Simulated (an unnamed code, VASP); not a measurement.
Al2O3 in VASP and in the unnamed code

```
Al O
1.0
     2.40418    1.38805    4.37474
    -2.40418    1.38805    4.37474
     0.00000   -2.77610    4.37474
Al O
4 6
Direct
  0.35209 0.35209 0.35209
  0.14791 0.14791 0.14791
  0.64791 0.64791 0.64791
  0.85209 0.85209 0.85209
  0.55615 0.94385 0.25000
  0.25000 0.55615 0.94385
  0.94385 0.25000 0.55615
  0.44385 0.05615 0.75000
  0.75000 0.44385 0.05615
  0.05615 0.75000 0.44385
```

Alike in both runs: task relaxation of cell and atoms; functional PBE; k mesh 6 × 6 × 6; occupations gaussian, width 0.02 eV; no spin polarisation.

|  | VASP | unnamed code |
| --- | --- | --- |
| version | VASP 6.6.1 | unnamed code |
| potentials or method | VASP PAW PBE potentials, release 64 (Al, O) | scalar-relativistic, plane waves, PAW |
| plane-wave cutoff (eV) | 600 | 420 |
| valence electrons in the cell | 48 | 48 |

The unnamed code gave:

```
gap on the k mesh at the Fermi level, each at its own relaxed structure (eV)  : 5.85
relaxed volume (Å³/atom)                                                      : 8.76
relaxed length of the cell vector where the two differ most in proportion (Å) : 5.181
```

Question: Which values does VASP return?

Answer: gap on the k mesh at the Fermi level, each at its own relaxed structure (eV): 5.88; relaxed volume (Å³/atom): 8.74; relaxed length of the cell vector where the two differ most in proportion (Å): 5.178.

Cost of the runs:

- unnamed code: 48 s of wall time on 1 thread of an Intel Xeon at 2.5 GHz (Skylake/Cascade Lake), started by `dft run input.yaml --threads 1 --pin off --max-ram 2560MiB --backend cpu --events-out ev --progress --plain --runs-dir out`.

Each run was timed once on a host shared with other jobs, which can slow it. The unnamed code's time covers its whole relaxation, of 4 steps. The unnamed code was a development build.
